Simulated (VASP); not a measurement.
## CoSn2: single point with PBEsol

The system is CoSn2.

```
Co Sn
1.0
     6.24959    0.00000    0.00000
     0.00000    6.24959    0.00000
     0.00000    0.00000    5.50547
Co Sn
4 8
Direct
  0.00000 0.00000 0.25000
  0.00000 0.00000 0.75000
  0.50000 0.50000 0.75000
  0.50000 0.50000 0.25000
  0.16698 0.66698 0.00000
  0.33302 0.16698 0.00000
  0.33302 0.83302 0.50000
  0.16698 0.33302 0.50000
  0.66698 0.16698 0.50000
  0.83302 0.66698 0.50000
  0.83302 0.33302 0.00000
  0.66698 0.83302 0.00000
```

This cell differs from its parent crystal: uniaxial strain along c: +2.0 %, then relaxed in part.

| Property | Result |
| --- | --- |
| Program | VASP 6.6.1 |
| Task | single point |
| Functional | PBEsol |
| Potentials or basis | VASP PAW PBE potentials, release 64 (Co, Sn_d) |
| Cutoff | 520 eV |
| k mesh | 6 × 6 × 8 |
| Occupations | gaussian, width 0.1 eV |
| Spin | no spin polarisation |
| Dipole correction | no |
| Further INCAR settings | ALGO = Fast; EDIFF = 1e-07; NBANDS = 86 |

```
Pressure               : -1.0 GPa
Largest force          : 0.005 eV/Å
Band gap on the k mesh : zero (bands 74 and 75 overlap by 1.41 eV)
```

Forces on the atoms (eV/Å):
```
Co   0.000  0.000  0.000
Co   0.000  0.000  0.000
Co   0.000  0.000  0.000
Co   0.000  0.000  0.000
Sn   0.004  0.004  0.000
Sn  -0.004  0.004  0.000
Sn  -0.004 -0.004  0.000
Sn   0.004 -0.004  0.000
Sn   0.004  0.004  0.000
Sn  -0.004  0.004  0.000
Sn  -0.004 -0.004  0.000
Sn   0.004 -0.004  0.000
```

Stress tensor (GPa, compression positive):
```
-0.01  0.00  0.00
 0.00 -0.01  0.00
 0.00  0.00 -3.11
```

Levels at points of the mesh, in eV from the Fermi level:
```tsv
k point	band 71	band 72	band 73	band 74	band 75	band 76	band 77	band 78
(0.00, 0.00, 0.00)	-0.75	-0.63	-0.63	0.13	0.23	0.49	0.49	0.49
(0.50, 0.00, 0.00)	-0.68	-0.68	-0.23	-0.23	-0.07	-0.07	0.39	0.39
(0.50, 0.50, 0.00)	-0.77	-0.77	-0.63	-0.63	0.66	0.66	0.96	0.96
(0.00, 0.00, 0.50)	-0.68	-0.68	-0.29	-0.29	-0.29	-0.29	0.44	0.44
(0.50, 0.00, 0.50)	-0.70	-0.70	0.25	0.25	0.25	0.25	1.83	1.83
(0.50, 0.50, 0.50)	-0.67	-0.67	1.12	1.12	1.12	1.12	1.15	1.15
```

Wall time 31 min on 1 thread of Oxide Virtual Turin-like Processor, with other jobs on the host, peak memory 0.7 GiB.

Caveat: the cell differs from its parent crystal (uniaxial strain along c: +2.0 %, then relaxed in part); the PAW data sets were made with another functional, which shifts forces and pressure a little; spin-orbit coupling is left out, which moves the levels of the heavy elements; the run has no spin polarisation. Spin polarisation is off, so any magnetic state and its effect on volume and gap are missing.
